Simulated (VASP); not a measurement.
# Ga in VASP: notebook, part 2 of 2

VASP 6.6.1.

**3. Electric field gradients, PBE (zz strain of +3 %)**

INCAR

```
PREC = Accurate ; ENCUT = 400
EDIFF = 1E-8 ; ISMEAR = -1
SIGMA = 0.05 ; LREAL = False
LASPH = True ; NELM = 120
ALGO = Normal ; ISIF = 2
LWAVE = False ; LCHARG = False
GGA = PE ; LEFG = True
NBANDS = 34 ; GGA_COMPAT = False
```

KPOINTS

```
Automatic mesh
0
Gamma
  9 9 8
```

POSCAR

```
Ga
1.0
    2.2553500000     -3.8224000000      0.0000000000
    2.2553500000      3.8224000000      0.0000000000
    0.0000000000      0.0000000000      4.6522010000
Ga
4
Direct
    0.1525000000      0.8475000000      0.0785000000
    0.6525000000      0.3475000000      0.4215000000
    0.8475000000      0.1525000000      0.9215000000
    0.3475000000      0.6525000000      0.5785000000
```

Potentials or basis: VASP PAW PBE potentials, release 64 (Ga_d).

Run with:

```bash
> cat potpaw_PBE.64/Ga_d/POTCAR > POTCAR
> mpirun -np 1 vasp_std > vasp.out
```

OUTCAR:

```text
PREC = Accurate
   ENCUT = 400
   EDIFF = 1E-8
   ISMEAR = -1
   LREAL = False
   LASPH = True
   NELM = 120
   ISIF = 2
   GGA = PE

 ion  position               nearest neighbor table
   1  0.153  0.847  0.078-   3 2.44   2 2.76   2 2.76   4 2.76   4 2.76   3 2.80   3 2.80
   2  0.653  0.347  0.422-   4 2.44   1 2.76   1 2.76   3 2.76   3 2.76   4 2.80   4 2.80
   3  0.847  0.153  0.922-   1 2.44   4 2.76   4 2.76   2 2.76   2 2.76   1 2.80   1 2.80
   4  0.347  0.653  0.578-   2 2.44   3 2.76   3 2.76   1 2.76   1 2.76   2 2.80   2 2.80

  LATTYP: Found a base centered orthorhombic cell.
 ALAT       =     4.5107000000
 B/A-ratio  =     1.6948145521
 C/A-ratio  =     1.0313700756

  Lattice vectors:

 A1 = (   2.2553500000,  -3.8224000000,   0.0000000000)
 A2 = (   2.2553500000,   3.8224000000,   0.0000000000)
 A3 = (   0.0000000000,   0.0000000000,   4.6522010000)

Analysis of symmetry for initial positions (statically):
=====================================================================
 Subroutine PRICEL returns:
 Original cell was already a primitive cell.

 Routine SETGRP: Setting up the symmetry group for a
 base centered orthorhombic supercell.

 Subroutine GETGRP returns: Found  8 space group operations
 (whereof  4 operations were pure point group operations)
 out of a pool of  8 trial point group operations.

The static configuration has the point symmetry C_2h.
 The point group associated with its full space group is D_2h.

Analysis of symmetry for dynamics (positions and initial velocities):
=====================================================================
 Subroutine PRICEL returns:
 Original cell was already a primitive cell.

[... 1060 lines left out ...]
  Direction    XX          YY          ZZ          XY          YZ          ZX
  --------------------------------------------------------------------------------------
  -------------------------------------------------------------------------------------
  Total       -0.2923078      1.5875310     -0.6176780      0.0000000     -0.0000000      0.0000000
  in kB       -5.8386506     31.7098537    -12.3376986      0.0000000     -0.0000000      0.0000000
  external PRESSURE =       4.5111681 kB  Pullay stress =       0.0000000 kB

 VOLUME and BASIS-vectors are now :
 -----------------------------------------------------------------------------
  energy-cutoff  :      400.00
  volume of cell :       80.21
      direct lattice vectors                 reciprocal lattice vectors
     2.255350000 -3.822400000  0.000000000     0.221695081 -0.130807869  0.000000000
     2.255350000  3.822400000  0.000000000     0.221695081  0.130807869  0.000000000
     0.000000000  0.000000000  4.652201000     0.000000000  0.000000000  0.214952019

 POSITION                                       TOTAL-FORCE (eV/Angst)
 -----------------------------------------------------------------------------------
      2.25535      2.65657      0.36520         0.000000     -0.496115      0.135460
      2.25535     -1.16583      1.96090         0.000000     -0.496115     -0.135460
      2.25535     -2.65657      4.28700         0.000000      0.496115     -0.135460
      2.25535      1.16583      2.69130         0.000000      0.496115      0.135460
 -----------------------------------------------------------------------------------
    total drift:                               -0.000000     -0.000000     -0.000000

  FREE ENERGIE OF THE ION-ELECTRON SYSTEM (eV)
  ---------------------------------------------------
  free  energy   TOTEN  =       -11.5739458767 eV

  energy  without entropy=      -11.5657479218  energy(sigma->0) =      -11.56984690

 Electric field gradients (V/A^2)
---------------------------------------------------------------------
 ion       V_xx      V_yy      V_zz      V_xy      V_xz      V_yz
---------------------------------------------------------------------
   1      23.995   -40.645    16.650    -0.000     0.000    25.548
   2      23.995   -40.645    16.650    -0.000    -0.000   -25.548
   3      23.995   -40.645    16.650    -0.000     0.000    25.548
   4      23.995   -40.645    16.650     0.000     0.000   -25.548
---------------------------------------------------------------------

 Electric field gradients after diagonalization (V/A^2)
 (convention: |V_zz| > |V_xx| > |V_yy|)
----------------------------------------------------------------------
 ion       V_xx      V_yy      V_zz     asymmetry (V_yy - V_xx)/ V_zz
----------------------------------------------------------------------
   1      26.387    23.995   -50.382       0.047
   2      26.387    23.995   -50.382       0.047
   3      26.387    23.995   -50.382       0.047
   4      26.387    23.995   -50.382       0.047
----------------------------------------------------------------------

           NMR quadrupolar parameters

 Cq : quadrupolar parameter    Cq=e*Q*V_zz/h
 eta: asymmetry parameters     (V_yy - V_xx)/ V_zz
 Q  : nuclear electric quadrupole moment in mb (millibarn)
----------------------------------------------------------------------
 ion       Cq(MHz)       eta       Q (mb)
----------------------------------------------------------------------
   1      -0.122       0.047       1.000
   2      -0.122       0.047       1.000
   3      -0.122       0.047       1.000
   4      -0.122       0.047       1.000
----------------------------------------------------------------------
```

OSZICAR:

```text
N       E                     dE             d eps       ncg     rms          rms(c)
DAV:   1     0.324900893380E+03    0.32490E+03   -0.22201E+04  8702   0.247E+03
DAV:   2     0.268900160641E+02   -0.29801E+03   -0.29109E+03  8924   0.473E+02
DAV:   3    -0.105480994601E+02   -0.37438E+02   -0.37052E+02  9696   0.137E+02
DAV:   4    -0.116413379430E+02   -0.10932E+01   -0.10877E+01  9854   0.268E+01
DAV:   5    -0.116647770653E+02   -0.23439E-01   -0.23430E-01 10666   0.399E+00    0.247E+00
DAV:   6    -0.115893516979E+02    0.75425E-01   -0.18936E-01 10848   0.575E+00    0.137E+00
DAV:   7    -0.115746978450E+02    0.14654E-01   -0.57720E-02 12330   0.255E+00    0.302E-01
DAV:   8    -0.115737817473E+02    0.91610E-03   -0.14346E-02  9118   0.127E+00    0.496E-02
DAV:   9    -0.115739350336E+02   -0.15329E-03   -0.12493E-03  9334   0.348E-01    0.259E-02
DAV:  10    -0.115739408306E+02   -0.57970E-05   -0.20774E-04 10038   0.149E-01    0.900E-03
DAV:  11    -0.115739474356E+02   -0.66050E-05   -0.38544E-05  9512   0.626E-02    0.602E-03
DAV:  12    -0.115739460432E+02    0.13924E-05   -0.18392E-05 10796   0.511E-02    0.117E-03
DAV:  13    -0.115739459815E+02    0.61722E-07   -0.17112E-06 10402   0.119E-02    0.456E-04
DAV:  14    -0.115739459009E+02    0.80596E-07   -0.14371E-07 11326   0.239E-03    0.122E-04
DAV:  15    -0.115739458826E+02    0.18234E-07   -0.61440E-09  5432   0.804E-04    0.931E-05
DAV:  16    -0.115739458767E+02    0.59481E-08   -0.21252E-09  4824   0.519E-04
   1 F= -.11573946E+02 E0= -.11569847E+02  d E =-.819795E-02
```

Wall time 4.5 min (1 thread of Oxide Virtual Turin-like, shared host); peak memory 0.24 GiB.

Results:

```
Free energy                             : -11.5739 eV
Pressure                                : 0.5 GPa
Largest force                           : 0.514 eV/Å
Band gap on the k mesh                  : zero (bands 26 and 27 overlap by 1.19 eV)
Largest electric field gradient by atom : Ga -50.4 V/Å²
```

Forces on the atoms (eV/Å):
```
Ga   0.000 -0.496  0.135
Ga   0.000 -0.496 -0.135
Ga   0.000  0.496 -0.135
Ga   0.000  0.496  0.135
```

Stress tensor (GPa, compression positive):
```
-0.58  0.00  0.00
 0.00  3.17  0.00
 0.00  0.00 -1.23
```

Levels at points of the mesh, in eV from the Fermi level:
| k point | band 22 | band 23 | band 24 | band 25 | band 26 | band 27 | band 28 | band 29 | band 30 | band 31 |
| --- | --- | --- | --- | --- | --- | --- | --- | --- | --- | --- |
| (0.00, 0.00, 0.00) | -4.61 | -3.83 | -1.50 | -1.40 | -0.75 | 0.94 | 1.06 | 1.07 | 4.94 | 5.15 |
| (0.00, 0.00, 0.50) | -9.15 | -0.18 | -0.18 | 0.06 | 0.06 | 0.18 | 0.18 | 2.13 | 2.13 | 3.76 |

Electric field gradients, principal values (V/Å²):
| atom | least | middle | greatest (by size) |
| --- | --- | --- | --- |
| 1 Ga | 23.995 | 26.387 | -50.382 |
| 2 Ga | 23.995 | 26.387 | -50.382 |
| 3 Ga | 23.995 | 26.387 | -50.382 |
| 4 Ga | 23.995 | 26.387 | -50.382 |

Caveat: the cell differs from its parent crystal (zz strain of +3 %); without QUAD_EFG the Cq values of the log hold for a quadrupole moment of 1 mb, not for the nuclei.
